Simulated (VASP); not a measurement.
# Na (P6/mmm) in VASP: further runs

The runs below take Na through single point, relaxation of cell and atoms, with BLYP.

Everything below comes from runs of VASP 6.6.1. Logs are shortened: lines on timing, memory, paths and dates and some standing lists are left out, and cuts for length are marked.

## (1) The cell of the first run

It takes space group P6/mmm (No. 191, hexagonal). The conventional cell has a = 6.036 Å, b = 6.036 Å, c = 3.586 Å, α = 90.00°, β = 90.00°, γ = 120.00°. Within 4.7 Å of Na (site symmetry 6/mmm) lie 14 Na at 3.59 to 3.92 Å. Na (site symmetry -6m2) has 11 Na at 3.48 to 3.92 Å within 4.6 Å.

This isn't the form of Na at room conditions, which is bcc.

## (2) Single point, BLYP (37.72 Å³/atom)

INCAR reads:

```
SYSTEM = Na
AGGAC = 1.0 ; AGGAX = 1.0
ALDAC = 0.0 ; ALDAX = 1.0
ALGO = Normal ; EDIFF = 1E-6
ENCUT = 520 ; GGA = B5
ISIF = 2 ; ISMEAR = -1
LASPH = .TRUE. ; LCHARG = .FALSE.
LREAL = .FALSE. ; LWAVE = .FALSE.
NBANDS = 18 ; NELM = 60
PREC = Accurate ; SIGMA = 0.1
```

KPOINTS reads:

```
k-points
0
G
  7 7 10
  0 0 0
```

POSCAR reads:

```
Na
1.0
    6.0359657841      0.0000000000      0.0000000000
   -3.0179828921      5.2272997054      0.0000000000
    0.0000000000      0.0000000000      3.5862310319
Na
3
Direct
    1.0000000000      0.0000000000      0.0000000000
    0.3333333333      0.6666666667      0.5000000000
    0.6666666667      0.3333333333      0.5000000000
```

Potentials or basis: VASP PAW PBE potentials, release 64 (Na_pv).

The run is started by

```console
> cat potpaw_PBE.64/Na_pv/POTCAR > POTCAR
> mpirun -np 1 vasp_std > vasp.out
```

OUTCAR:

```text
SYSTEM = Na
   EDIFF = 1E-6
   ENCUT = 520
   GGA = B5
   ISIF = 2
   ISMEAR = -1
   LASPH = .TRUE.
   LREAL = .FALSE.
   NELM = 60
   PREC = Accurate

 ion  position               nearest neighbor table
   1  0.000  0.000  0.000-
   2  0.333  0.667  0.500-
   3  0.667  0.333  0.500-

  LATTYP: Found a hexagonal cell.
 ALAT       =     6.0359657841
 C/A-ratio  =     0.5941436980

  Lattice vectors:

 A1 = (   6.0359657841,   0.0000000000,   0.0000000000)
 A2 = (  -3.0179828921,   5.2272997054,   0.0000000000)
 A3 = (   0.0000000000,   0.0000000000,   3.5862310319)

Analysis of symmetry for initial positions (statically):
=====================================================================
 Subroutine PRICEL returns:
 Original cell was already a primitive cell.

 Routine SETGRP: Setting up the symmetry group for a
 hexagonal supercell.

 Subroutine GETGRP returns: Found 24 space group operations
 (whereof 24 operations were pure point group operations)
 out of a pool of 24 trial point group operations.

The static configuration has the point symmetry D_6h.

Analysis of symmetry for dynamics (positions and initial velocities):
=====================================================================
 Subroutine PRICEL returns:
 Original cell was already a primitive cell.

 Routine SETGRP: Setting up the symmetry group for a
 hexagonal supercell.

 Subroutine GETGRP returns: Found 24 space group operations
 (whereof 24 operations were pure point group operations)
 out of a pool of 24 trial point group operations.

The dynamic configuration has the point symmetry D_6h.

 Subroutine INISYM returns: Found 24 space group operations
 (whereof 24 operations are pure point group operations),
 and found     1 'primitive' translations

----------------------------------------------------------------------------------------

                                     Primitive cell

  volume of cell :     113.1521

  direct lattice vectors                    reciprocal lattice vectors
     6.035965784  0.000000000  0.000000000     0.165673570  0.095651680  0.000000000
    -3.017982892  5.227299705  0.000000000     0.000000000  0.191303361  0.000000000
     0.000000000  0.000000000  3.586231032     0.000000000  0.000000000  0.278844277

  length of vectors
     6.035965784  6.035965784  3.586231032     0.191303361  0.191303361  0.278844277

  position of ions in fractional coordinates (direct lattice)
     0.000000000  0.000000000  0.000000000
     0.333333333  0.666666667  0.500000000
     0.666666667  0.333333333  0.500000000

  ion indices of the primitive-cell ions
   primitive index   ion index
                 1           1
                 2           2
                 3           3

----------------------------------------------------------------------------------------

 KPOINTS: k-points

Automatic generation of k-mesh.
 Grid dimensions read from file:
 generate k-points for:    7    7   10

 Generating k-lattice:

  Cartesian coordinates                     Fractional coordinates (reciprocal lattice)
     0.023667653  0.013664526  0.000000000     0.142857143  0.000000000  0.000000000
     0.000000000  0.027329052  0.000000000     0.000000000  0.142857143  0.000000000
     0.000000000  0.000000000  0.027884428     0.000000000  0.000000000  0.100000000

  Length of vectors
     0.027329052  0.027329052  0.027884428

  Shift w.r.t. Gamma in fractional coordinates (k-lattice)
     0.000000000  0.000000000  0.000000000

 Subroutine IBZKPT returns following result:
 ===========================================

 Found     48 irreducible k-points:

 Following reciprocal coordinates:
            Coordinates               Weight
  0.000000  0.000000  0.000000      1.000000
  0.142857  0.000000  0.000000      6.000000
  0.285714  0.000000  0.000000      6.000000
  0.428571  0.000000  0.000000      6.000000
  0.142857  0.142857  0.000000      6.000000
  0.285714  0.142857  0.000000     12.000000
[... 16 lines left out ...]
  0.428571  0.142857  0.200000     12.000000
  0.285714  0.285714  0.200000     12.000000
 [... further k-points ...]
   k-points           NKPTS =     48   k-points in BZ     NKDIM =     48   number of bands    NBANDS=     18
   number of dos      NEDOS =    301   number of ions     NIONS =      3
   total plane-waves  NPLWV =  64512
   dimension x,y,z NGX =    48 NGY =   48 NGZ =   28
   dimension x,y,z NGXF=    96 NGYF=   96 NGZF=   56
   ions per type =               3
   NGX,Y,Z   is equivalent  to a cutoff of  13.22, 13.22, 12.98 a.u.
   NGXF,Y,Z  is equivalent  to a cutoff of  26.44, 26.44, 25.96 a.u.
 SYSTEM =  Na
   PREC   = accura    normal or accurate (medium, high low for compatibility)
   ISTART =      0    job   : 0-new  1-cont  2-samecut
   ICHARG =      2    charge: 1-file 2-atom 10-const
   ISPIN  =      1    spin polarized calculation?
   LNONCOLLINEAR =      F non collinear calculations
   LSORBIT =      F    spin-orbit coupling
   LASPH  =      T    aspherical Exc in radial PAW
   ENCUT  =  520.0 eV  38.22 Ry    6.18 a.u.  11.22 11.22  6.67*2*pi/ulx,y,z
   NELM   =     60;   NELMIN=  2; NELMDL= -5     # of ELM steps
   EDIFF  = 0.1E-05   stopping-criterion for ELM
   LREAL  =      F    real-space projection
   EDIFFG = 0.1E-04   stopping-criterion for IOM
   NSW    =      0    number of steps for IOM
   IBRION =     -1    ionic relax: 0-MD 1-quasi-New 2-CG
   NFREE  =      0    steps in history (QN), initial steepest desc. (CG)
   ISIF   =      2    stress and relaxation
   ISYM   =      2    0-nonsym 1-usesym 2-fastsym
   POTIM  = 0.5000    time-step for ionic-motion
   TEBEG  =    0.0;   TEEND  =   0.0 temperature during run
   PSTRESS=    0.0 pullay stress
   NELECT =      21.0000    total number of electrons
   NUPDOWN=      -1.0000    fix difference up-down
   EMIN   =  10.00;   EMAX   =-10.00  energy-range for DOS
   EFERMI =   0.00;   METHOD = LEGACY
   ISMEAR =    -1;   SIGMA  =   0.10  broadening in eV -4-tet -1-fermi 0-gaus
   EFERMI_NEDOS =   21; number of points for ismear=-14 and -15
   IALGO  =     38    algorithm
   IMIX   =      4    mixing-type and parameters
     AMIX     =   0.40;   BMIX     =  1.00
     AMIX_MAG =   1.60;   BMIX_MAG =  1.00
  volume/ion in A,a.u.               =      37.72       254.53
  Fermi-wavevector in a.u.,A,eV,Ry     =   0.933814  1.764653 11.864401  0.872009
  Thomas-Fermi vector in A             =   2.060555
   LORBIT       =      0    0 simple, 1 ext, 2 COOP (PROOUT), +10 PAW based schemes
   GGA     = B5    functional components
   LHFCALC =     F    Hartree Fock is set to
   AEXX    =    0.0000 exact exchange contribution
   IVDW    =     0    specifies the selected vdW correction
   LEPSILON=     F    determine dielectric tensor
   LRPA    =     F    only Hartree local field effects (RPA)
 non-spin polarized calculation
  energy-cutoff  :      520.00
  volume of cell :      113.15
 maximum number of plane-waves:      3073
 NGX is ok and might be reduce to    48

 number of electron      21.0000015 magnetization

 Free energy of the ion-electron system (eV)
  ---------------------------------------------------
  ext. energy  EPLUGINS =         0.00000000
  ---------------------------------------------------
  free energy    TOTEN  =        -2.79323159 eV

  energy without entropy =       -2.73834819  energy(sigma->0) =       -2.76578989

 E-fermi :   0.7095     XC(G=0):  -6.0788

 val. band max:        0.6815264469   @ k =   0.2857   0.2857   0.4000
 cond. band min:       0.7242074787   @ k =   0.2857   0.1429   0.1000
 fundamental gap:      0.0426810318
 Fermi energy:         0.7095481390

 k-point     1 :       0.0000    0.0000    0.0000
  band No.  band energies     occupation
      1     -24.6666      2.00000
      2     -24.6666      2.00000
      3     -24.6429      2.00000
      4     -24.6427      2.00000
      5     -24.6427      2.00000
      6     -24.6379      2.00000
[... 10 lines left out ...]
     17       8.7674      0.00000
     18       8.9465      0.00000

 k-point     2 :       0.1429    0.0000    0.0000
  band No.  band energies     occupation
      1     -24.6673      2.00000
      2     -24.6659      2.00000
      3     -24.6432      2.00000
      4     -24.6427      2.00000
      5     -24.6421      2.00000
      6     -24.6381      2.00000
[... 10 lines left out ...]
     17       8.8613      0.00000
     18       9.0337      0.00000

 k-point     3 :       0.2857    0.0000    0.0000
  band No.  band energies     occupation
      1     -24.6686      2.00000
      2     -24.6637      2.00000
      3     -24.6450      2.00000
      4     -24.6421      2.00000
      5     -24.6407      2.00000
      6     -24.6387      2.00000
[... 10 lines left out ...]
     17       8.9628      0.00000
     18       9.0396      0.00000

 k-point     4 :       0.4286    0.0000    0.0000
  band No.  band energies     occupation
      1     -24.6696      2.00000
      2     -24.6609      2.00000
      3     -24.6477      2.00000
      4     -24.6413      2.00000
      5     -24.6397      2.00000
      6     -24.6394      2.00000
[... 10 lines left out ...]
     17       7.7881      0.00000
     18       8.2231      0.00000

 k-point     5 :       0.1429    0.1429    0.0000
  band No.  band energies     occupation
      1     -24.6682      2.00000
      2     -24.6645      2.00000
      3     -24.6445      2.00000
      4     -24.6423      2.00000
      5     -24.6410      2.00000
      6     -24.6385      2.00000
[... 10 lines left out ...]
     17       8.9194      0.00000
     18       9.0492      0.00000

 k-point     6 :       0.2857    0.1429    0.0000
  band No.  band energies     occupation
      1     -24.6692      2.00000
      2     -24.6615      2.00000
      3     -24.6475      2.00000
      4     -24.6415      2.00000
      5     -24.6397      2.00000
      6     -24.6392      2.00000
[... 10 lines left out ...]
     17       7.3620      0.00000
     18       9.2813      0.00000

 k-point     7 :       0.4286    0.1429    0.0000
  band No.  band energies     occupation
      1     -24.6696      2.00000
      2     -24.6593      2.00000
      3     -24.6499      2.00000
      4     -24.6410      2.00000
      5     -24.6397      2.00000
      6     -24.6392      2.00000
[... 10 lines left out ...]
     17       7.9848      0.00000
     18       9.0084      0.00000

 k-point     8 :       0.2857    0.2857    0.0000
  band No.  band energies     occupation
      1     -24.6696      2.00000
      2     -24.6578      2.00000
      3     -24.6519      2.00000
      4     -24.6408      2.00000
      5     -24.6399      2.00000
      6     -24.6388      2.00000
[... 10 lines left out ...]
     17       8.5432      0.00000
     18       9.5037      0.00000
[... 229 lines left out ...]
     17       6.8184      0.00000
     18       7.5564      0.00000

 k-point    20 :       0.4286    0.0000    0.2000
  band No.  band energies     occupation
      1     -24.6681      2.00000
      2     -24.6600      2.00000
      3     -24.6512      2.00000
      4     -24.6488      2.00000
      5     -24.6468      2.00000
      6     -24.6389      2.00000
[... 10 lines left out ...]
     17       6.9849      0.00000
     18       7.7193      0.00000

 k-point    21 :       0.1429    0.1429    0.2000
  band No.  band energies     occupation
      1     -24.6670      2.00000
      2     -24.6632      2.00000
      3     -24.6521      2.00000
      4     -24.6479      2.00000
      5     -24.6437      2.00000
      6     -24.6400      2.00000
[... 10 lines left out ...]
     17       6.2200      0.00000
     18       8.0187      0.00000

 k-point    22 :       0.2857    0.1429    0.2000
  band No.  band energies     occupation
      1     -24.6680      2.00000
      2     -24.6603      2.00000
      3     -24.6514      2.00000
      4     -24.6486      2.00000
      5     -24.6467      2.00000
      6     -24.6388      2.00000
[... 10 lines left out ...]
     17       7.1541      0.00000
     18       7.7099      0.00000

 k-point    23 :       0.4286    0.1429    0.2000
  band No.  band energies     occupation
      1     -24.6684      2.00000
      2     -24.6583      2.00000
      3     -24.6510      2.00000
      4     -24.6492      2.00000
      5     -24.6487      2.00000
      6     -24.6384      2.00000
[... 10 lines left out ...]
     17       6.5131      0.00000
     18       7.5441      0.00000

 k-point    24 :       0.2857    0.2857    0.2000
  band No.  band energies     occupation
      1     -24.6686      2.00000
      2     -24.6565      2.00000
      3     -24.6513      2.00000
      4     -24.6501      2.00000
      5     -24.6494      2.00000
      6     -24.6380      2.00000
[... 10 lines left out ...]
     17       6.8042      0.00000
     18       6.9288      0.00000

 [... further k-points ...]

------------------------ aborting loop because EDIFF is reached ----------------------------------------

  FORCE on cell =-STRESS in cart. coord.  units (eV):
  Direction    XX          YY          ZZ          XY          YZ          ZX
  --------------------------------------------------------------------------------------
  -------------------------------------------------------------------------------------
  Total       -0.0506417     -0.0506417      0.0795332      0.0000000      0.0000000      0.0000000
  in kB       -0.7170615     -0.7170615      1.1261510      0.0000000      0.0000000      0.0000000
  external PRESSURE =      -0.1026573 kB  Pullay stress =       0.0000000 kB

 VOLUME and BASIS-vectors are now :
 -----------------------------------------------------------------------------
  energy-cutoff  :      520.00
  volume of cell :      113.15
      direct lattice vectors                 reciprocal lattice vectors
     6.035965784  0.000000000  0.000000000     0.165673570  0.095651680  0.000000000
    -3.017982892  5.227299705  0.000000000     0.000000000  0.191303361  0.000000000
     0.000000000  0.000000000  3.586231032     0.000000000  0.000000000  0.278844277

 POSITION                                       TOTAL-FORCE (eV/Angst)
 -----------------------------------------------------------------------------------
      0.00000      0.00000      0.00000        -0.000000      0.000000      0.000000
     -0.00000      3.48487      1.79312        -0.000000      0.000000      0.000000
      3.01798      1.74243      1.79312         0.000000     -0.000000      0.000000
 -----------------------------------------------------------------------------------
    total drift:                                0.000000     -0.000000     -0.000000

  FREE ENERGIE OF THE ION-ELECTRON SYSTEM (eV)
  ---------------------------------------------------
  free  energy   TOTEN  =        -2.7932315856 eV

  energy  without entropy=       -2.7383481860  energy(sigma->0) =       -2.76578989
```

Wall time 43 s (1 thread of Intel Xeon 8481C, shared host); peak memory 0.26 GiB.

What came out:

```
Free energy            : -2.7932 eV
Pressure               : 0.0 GPa
Band gap on the k mesh : zero (an odd number of electrons rules out a gap without spin polarisation)
```

Stress tensor (GPa, compression positive):
```
-0.07  0.00  0.00
 0.00 -0.07  0.00
 0.00  0.00  0.11
```

Caveat: the PAW data sets were made with another functional, which shifts forces and pressure a little.

## (3) Single point, BLYP (39.23 Å³/atom)

This run uses another cell than the first one, of 39.23 Å³/atom.

INCAR reads:

```
  PREC = Accurate
  ENCUT = 520
  EDIFF = 1E-7
  ISMEAR = -1
  SIGMA = 0.1
  LREAL = False
  LASPH = True
  NELM = 80
  ALGO = Normal
  ISIF = 2
  LWAVE = False
  LCHARG = False
  GGA = B5
  ALDAX = 1.0
  AGGAX = 1.0
  AGGAC = 1.0
  ALDAC = 0.0
  NBANDS = 18
```

KPOINTS reads:

```
Automatic mesh
0
Gamma
  7 7 10
```

POSCAR reads:

```
Na
1.0
    6.1153954953      0.0000000000      0.0000000000
   -3.0576977477      5.2960878531      0.0000000000
    0.0000000000      0.0000000000      3.6334236942
Na
3
Direct
    1.0000000000      0.0000000000      0.0000000000
    0.3333333333      0.6666666667      0.5000000000
    0.6666666667      0.3333333333      0.5000000000
```

Potentials or basis: VASP PAW PBE potentials, release 64 (Na_pv).

The run is started by

```console
> cat potpaw_PBE.64/Na_pv/POTCAR > POTCAR
> mpirun -np 1 vasp_std > vasp.out
```

It took 52 s on 1 thread of Intel Xeon 8481C, shared host; peak memory 0.26 GiB.

The run converged. Its results:

- Free energy: -2.7898 eV
- Pressure: -0.3 GPa
- Band gap on the k mesh: zero (an odd number of electrons rules out a gap without spin polarisation)

Stress tensor (GPa, compression positive):
```
-0.32  0.00  0.00
 0.00 -0.32  0.00
 0.00  0.00 -0.14
```

Levels at points of the mesh, in eV from the Fermi level:
```tsv
k point	band 7	band 8	band 9	band 10	band 11	band 12	band 13	band 14
(0.00, 0.00, 0.00)	-25.33	-25.33	-25.32	-3.18	1.95	1.95	1.96	1.96
(0.00, 0.00, 0.50)	-25.34	-25.33	-25.33	-0.39	-0.23	4.41	4.41	4.49
```

Caveat: the PAW data sets were made with another functional, which shifts forces and pressure a little.

## (4) Single point, BLYP (40.73 Å³/atom)

This run uses another cell than the first one, of 40.73 Å³/atom.

INCAR is that of step 3.

KPOINTS reads:

```
regular mesh
0
Gamma
  7 7 10
```

POSCAR reads:

```
Na
1.0
    6.1928137835      0.0000000000      0.0000000000
   -3.0964068917      5.3631340574      0.0000000000
    0.0000000000      0.0000000000      3.6794212822
Na
3
Direct
    1.0000000000      0.0000000000      0.0000000000
    0.3333333333      0.6666666667      0.5000000000
    0.6666666667      0.3333333333      0.5000000000
```

The run is started by

```console
> cat potpaw_PBE.64/Na_pv/POTCAR > POTCAR
> mpirun -np 1 vasp_std > vasp.out
```

Run time: 49 s. Hardware: 1 thread of Intel Xeon 8481C, shared host; peak memory 0.26 GiB.

The run converged. Its results:

* Free energy: -2.7798 eV
* Pressure: -0.5 GPa
* Band gap on the k mesh: zero (an odd number of electrons rules out a gap without spin polarisation)

Stress tensor (GPa, compression positive):
```
-0.53  0.00  0.00
 0.00 -0.53  0.00
 0.00  0.00 -0.35
```

Levels at points of the mesh, in eV from the Fermi level:
```csv
k point,band 7,band 8,band 9,band 10,band 11,band 12,band 13,band 14
"(0.00, 0.00, 0.00)",-25.36,-25.36,-25.35,-3.10,1.92,1.92,1.94,1.94
"(0.00, 0.00, 0.50)",-25.37,-25.36,-25.36,-0.39,-0.21,4.34,4.34,4.38
```

Caveat: the PAW data sets were made with another functional, which shifts forces and pressure a little.

(Continued in part 2 of 3.)

The gap in the log of VASP goes by the Fermi energy; the results here count the filled bands.